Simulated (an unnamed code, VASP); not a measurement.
# InGa3P4 in VASP and in the unnamed code

```xyz
8
Lattice="3.7301 0.0000 0.0000 0.0000 3.7301 0.0000 0.0000 0.0000 10.5242" Properties=species:S:1:pos:R:3 pbc="T T T"
In    1.8650    1.8650    5.2621
Ga    0.0000    0.0000    7.9498
Ga    0.0000    0.0000    2.5744
Ga    1.8650    1.8650    0.0000
P     0.0000    0.0000    5.2621
P     1.8650    1.8650    2.4955
P     0.0000    0.0000    0.0000
P     1.8650    1.8650    8.0288
```

Alike in both runs: task single point; functional PBE; k mesh 10 × 10 × 4; occupations gaussian, width 0.1 eV; no spin polarisation.

```csv
,VASP,unnamed code
version,VASP 6.6.1,unnamed code
potentials or method,"VASP PAW PBE potentials, release 64 (In_d, Ga_d, P)","scalar-relativistic, plane waves, PAW"
plane-wave cutoff (eV),520,420
valence electrons in the cell,72,72
```

```tsv
	VASP	unnamed code	unnamed code less VASP
gap on the k mesh at the Fermi level (eV)	none	none	-
pressure (GPa)	0.3	0.0	-0.26
```

A gap of «none» marks a metal or a gap that the smearing closes.

Run times:

|  | VASP | unnamed code |
| --- | --- | --- |
| wall time | not given | 254 s |
| run on | 1 core | 1 thread |
| processor | virtual AMD Turin | Intel Xeon at 2.5 GHz (Skylake/Cascade Lake) |
| launch command | `mpirun -np 1 vasp_std > vasp.out` | `dft run input.yaml --threads 1 --pin off --max-ram 2560MiB --backend cpu --events-out ev --progress --plain --runs-dir out` |

Each run was timed once on a host shared with other jobs, which can slow it. A time includes anything else that the run computed. The unnamed code was a development build.
